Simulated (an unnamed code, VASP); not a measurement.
One calculation of SnTeS, two programs

The input INCAR:

```
PREC = Accurate
ENCUT = 520
EDIFF = 1E-7
ISMEAR = -1
SIGMA = 0.02
LREAL = False
LASPH = True
NELM = 100
ALGO = Normal
ISIF = 2
LWAVE = False
LCHARG = True
LDIPOL = True
IDIPOL = 3
DIPOL = 0.5 0.5 0.299
GGA = PE
LELF = True
LVHAR = True
LVACPOTAV = True
NBANDS = 20
```

The input KPOINTS:

```
Automatic mesh
0
Gamma
  12 12 1
```

The input POSCAR:

```
SnTeS
1.0
    3.8970207054      0.0000000000      0.0000000000
   -1.9485103527      3.3749189300      0.0000000000
    0.0000000000      0.0000000000     30.1487448496
Sn S Te
1 1 1
Direct
    0.0000000000      0.0000000000      0.3031135371
    0.3333333333      0.6666666667      0.3496324022
    0.6666666667      0.3333333333      0.2428137311
```

Input for the unnamed code:

```yaml
crystal:
  lattice:
    - [3.8970207054, 0.0, 0.0]
    - [-1.9485103527, 3.37491893, 0.0]
    - [0.0, 0.0, 30.1487448496]
  atoms:
    - { symbol: Sn, position: [0.0, 0.0, 0.3031135371] }
    - { symbol: S, position: [0.3333333333, 0.6666666667, 0.3496324022] }
    - { symbol: Te, position: [0.6666666667, 0.3333333333, 0.2428137311] }
  periodic: [true, true, false]
kpoints:
  mp_grid: { grid: [12, 12, 1] }
  band_path:
    path: [[0.0, 0.0, 0.0], [0.5, 0.0, 0.0], [0.3333333333, 0.3333333333, 0.0]]
    npoints: 1
hamiltonian:
  xc: pbe
scf:
  occupations: { method: fermi_dirac, width: 0.02 }
  n_extra_bands: 4
output:
  forces: true
  stress: true
  eigenvalues: true
```

Alike in both runs: task single point; functional PBE; k mesh 12 × 12 × 1; occupations fermi-dirac, width 0.02 eV; no spin polarisation.

```csv
,VASP,unnamed code
version,VASP 6.6.1,unnamed code
potentials or method,"VASP PAW PBE potentials, release 64 (Sn_d, S, Te)","plane waves, PAW"
plane-wave cutoff (eV),520,420
valence electrons in the cell,26,36
```

|  | VASP | unnamed code | unnamed code less VASP |
| --- | --- | --- | --- |
| rms of the force components (eV/Å) | 0.192 | 0.186 | -0.0061 |

Atom by atom the forces differ by 0.007 eV/Å (rms over components). VASP's potentials hold 26 valence electrons a cell and the unnamed code's 36, so a difference there can come from the potentials and not from the codes.

Neither program's run includes spin-orbit coupling.

Run times:

|  | unnamed code | VASP |
| --- | --- | --- |
| wall time | 8.7 s | not given |
| run on | 2 threads | 1 core |
| processor | Intel Xeon Platinum 8488C (Sapphire Rapids) | Intel Xeon Platinum 8259CL (Skylake/Cascade Lake) |
| launch command | `dft run input.yaml --threads 2 --pin off --max-ram 2764MiB --backend cpu --events-out ev --progress --plain --runs-dir out` | `mpirun -np 1 vasp_std > vasp.out` |

Each time is that of a single run on a host shared with other jobs, which can slow it. A run may also have computed things that aren't shown. The unnamed code was a development build. These times show the scale of the cost.
